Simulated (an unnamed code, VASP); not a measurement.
O: VASP beside the unnamed code

The input INCAR:

```
ALGO     = Normal         # electronic algorithm
EDIFF    = 1E-6           # SCF threshold, eV
EDIFFG   = -0.04          # ionic threshold
ENCUT    = 600            # plane-wave cutoff, eV
GGA      = PE             # functional
IBRION   = 2              # ionic algorithm
ISIF     = 3              # what is computed and relaxed
ISMEAR   = 0              # smearing method
LASPH    = True           # aspherical terms in the spheres
LCHARG   = False          # write CHGCAR
LREAL    = False          # projectors in reciprocal space
LWAVE    = False          # write WAVECAR
NELM     = 60             # most SCF steps
NSW      = 90             # ionic steps
PREC     = Accurate       # precision mode
SIGMA    = 0.1            # smearing width, eV
```

The input KPOINTS:

```
k-points
0
Gamma
  6 6 4
```

Contents of POSCAR:

```
O
1.0
    2.7015000000     -1.7145000000      0.0000000000
    2.7015000000      1.7145000000      0.0000000000
   -1.9649900000      0.0000000000      3.7479900000
O
2
Direct
    0.0640000000      0.0640000000      0.1530000000
    0.9360000000      0.9360000000      0.8470000000
```

Input for the unnamed code:

```yaml
crystal:
  lattice:
    - [2.7015, -1.7145, 0.0]
    - [2.7015, 1.7145, 0.0]
    - [-1.96499, 0.0, 3.74799]
  atoms:
    - { symbol: O, position: [0.064, 0.064, 0.153] }
    - { symbol: O, position: [0.936, 0.936, 0.847] }
basis:
  ecutwfc: 420
kpoints:
  mp_grid: { grid: [6, 6, 4] }
hamiltonian:
  xc: pbe
scf:
  occupations: { method: gaussian, width: 0.1 }
  lower_state_search: "off"
output:
  forces: true
  stress: true
  eigenvalues: true
relax:
  adjacent_minimum: "off"
  f_tol: 0.04
  max_steps: 70
  cell: { stress_tol: 0.4 }
```

Alike in both runs: task relaxation of cell and atoms; functional PBE; k mesh 6 × 6 × 4; occupations gaussian, width 0.1 eV; no spin polarisation.

|  | VASP | unnamed code |
| --- | --- | --- |
| version | VASP 6.6.1 | unnamed code |
| potentials or method | VASP PAW PBE potentials, release 64 (O), cutoff 600 eV | scalar-relativistic, plane waves, PAW |
| valence electrons in the cell | 12 | 12 |

```tsv
	VASP	unnamed code	unnamed code less VASP
relaxed volume (Å³/atom)	12.54	12.43	-0.106
relaxed cell length with the largest relative difference (Å)	4.614	4.558	-0.0567
```

The k mesh is coarse, so the values compare programs but aren't converged. Noted on VASP's run: the standard files for N, O and F lose accuracy on very short bonds; spin is off for a triplet molecule; the volume moved by over 15 %.
